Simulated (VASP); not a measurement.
Write the native input for VASP 6.6.1 that does the following.

```
Task                   : single point
Functional             : PBE
Potentials or basis    : VASP PAW PBE potentials, release 64 (La, Hf_pv, O)
Cutoff                 : 600 eV
k mesh                 : 3 × 3 × 3
Occupations            : gaussian, width 0.2 eV
Spin                   : no spin polarisation
Dipole correction      : no
Further INCAR settings : ALGO = Normal; EDIFF = 1e-06; NBANDS = 44
```

The structure of La4Hf2O lies in POSCAR:

```
La4Hf2O
1.0
   -3.8894471605      3.8894471605      3.5139623926
    3.8894471605     -3.8894471605      3.5139623926
    3.8894471605      3.8894471605     -3.5139623926
La Hf O
4 2 1
Direct
    0.5000000000      0.8193086486      0.3193086486
    0.5000000000      0.1806913514      0.6806913514
    0.8193086486      0.5000000000      0.3193086486
    0.1806913514      0.5000000000      0.6806913514
    0.1984201142      0.1984201142      0.0000000000
    0.8015798858      0.8015798858      0.0000000000
    0.5000000000      0.5000000000      0.0000000000
```

The cell was generated, and may not be a known phase.

One way to write it, as run:

INCAR

```
ALGO = Normal ; EDIFF = 1E-6
ENCUT = 600 ; GGA = PE
GGA_COMPAT = False ; ISIF = 2
ISMEAR = 0 ; LASPH = True
LCHARG = True ; LELF = True
LMAXMIX = 6 ; LREAL = False
LVHAR = True ; LWAVE = False
NBANDS = 44 ; NELM = 200
PREC = Accurate ; SIGMA = 0.2
```

KPOINTS

```
k-points
0
Gamma
  3 3 3
```

Potentials or basis: VASP PAW PBE potentials, release 64 (La, Hf_pv, O).

Run with:

```bash
$ cat potpaw_PBE.64/La/POTCAR potpaw_PBE.64/Hf_pv/POTCAR potpaw_PBE.64/O/POTCAR > POTCAR
$ mpirun -np 1 vasp_std > vasp.out
```

It gave:

| Item | Value |
| --- | --- |
| Pressure | 0.2 GPa |
| Largest force | 0.092 eV/Å |
| Band gap on the k mesh | zero (bands 35 and 36 overlap by 0.28 eV) |

Caveat: the k points lie up to 0.40 Å⁻¹ apart; spin-orbit coupling is left out, which moves the levels of the heavy elements.

Wall time 3.2 min on 1 thread of Intel Xeon 8481C, with other jobs on the host, peak memory 0.44 GiB.
